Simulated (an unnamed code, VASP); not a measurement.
# CdTe: VASP beside the unnamed code

The input INCAR:

```
  PREC = Accurate
  ENCUT = 520
  EDIFF = 1E-6
  ISMEAR = 0
  SIGMA = 0.05
  LREAL = F
  LASPH = T
  NELM = 60
  ALGO = Normal
  ISIF = 2
  LWAVE = F
  LCHARG = F
  GGA = PE
  NBANDS = 16
```

File KPOINTS:

```
regular mesh
0
Gamma
  10 10 10
```

Contents of POSCAR:

```
CdTe
1.0
    0.0000000000      3.3090893088      3.3090893088
    3.3090893088      0.0000000000      3.3090893088
    3.3090893088      3.3090893088      0.0000000000
Cd Te
1 1
Direct
   -0.0181318769      0.0181318769      0.0181318769
    0.2500000000      0.2500000000      0.2500000000
```

Input for the unnamed code:

```yaml
crystal:
  lattice:
    - [0.0, 3.3090893088, 3.3090893088]
    - [3.3090893088, 0.0, 3.3090893088]
    - [3.3090893088, 3.3090893088, 0.0]
  atoms:
    - { symbol: Cd, position: [-0.0181318769, 0.0181318769, 0.0181318769] }
    - { symbol: Te, position: [0.25, 0.25, 0.25] }
basis:
  ecutwfc: 420
  ecutrho_ratio: 4
kpoints:
  mp_grid: { grid: [10, 10, 10] }
hamiltonian:
  xc: pbe
scf:
  occupations: { method: gaussian, width: 0.05 }
output:
  forces: true
  stress: true
  eigenvalues: true
```

Alike in both runs: task single point; functional PBE; k mesh 10 × 10 × 10; occupations gaussian, width 0.05 eV; no spin polarisation.

```csv
,VASP,unnamed code
version,VASP 6.6.1,unnamed code
potentials or method,"VASP PAW PBE potentials, release 64 (Cd, Te), cutoff 520 eV","scalar-relativistic, plane waves, PAW"
valence electrons in the cell,18,36
```

|  | VASP | unnamed code | unnamed code less VASP |
| --- | --- | --- | --- |
| gap on the k mesh at the Fermi level (eV) | 0.51 | 0.52 | +0.003 |
| least direct gap on the mesh (eV) | 0.51 | 0.52 | +0.003 |
| pressure (GPa) | 0.3 | 0.2 | -0.12 |
| traceless stress, the component that is largest in VASP (GPa) | 1.25 | 1.22 | -0.030 |
| rms of the force components (eV/Å) | 0.261 | 0.257 | -0.0042 |

Atom by atom the forces differ by 0.004 eV/Å (rms over components). VASP's potentials hold 18 valence electrons a cell and the unnamed code's 36, so a difference there can come from the potentials and not from the codes.

Spin-orbit coupling is off throughout.

Cost of the runs:

|  | VASP | unnamed code |
| --- | --- | --- |
| wall time | not given | 13 s |
| run on | 1 core | 2 threads |
| processor | AMD EPYC 9R45 (Zen 5) | Arm Neoverse V2 |
| launch command | `mpirun -np 1 vasp_std > vasp.out` | `dft run input.yaml --threads 2 --pin off --max-ram 2662MiB --backend cpu --events-out ev --progress --plain --runs-dir out` |

Each run was timed once on a host shared with other jobs, which can slow it. A run may also have computed things that aren't shown. The unnamed code was a development build.
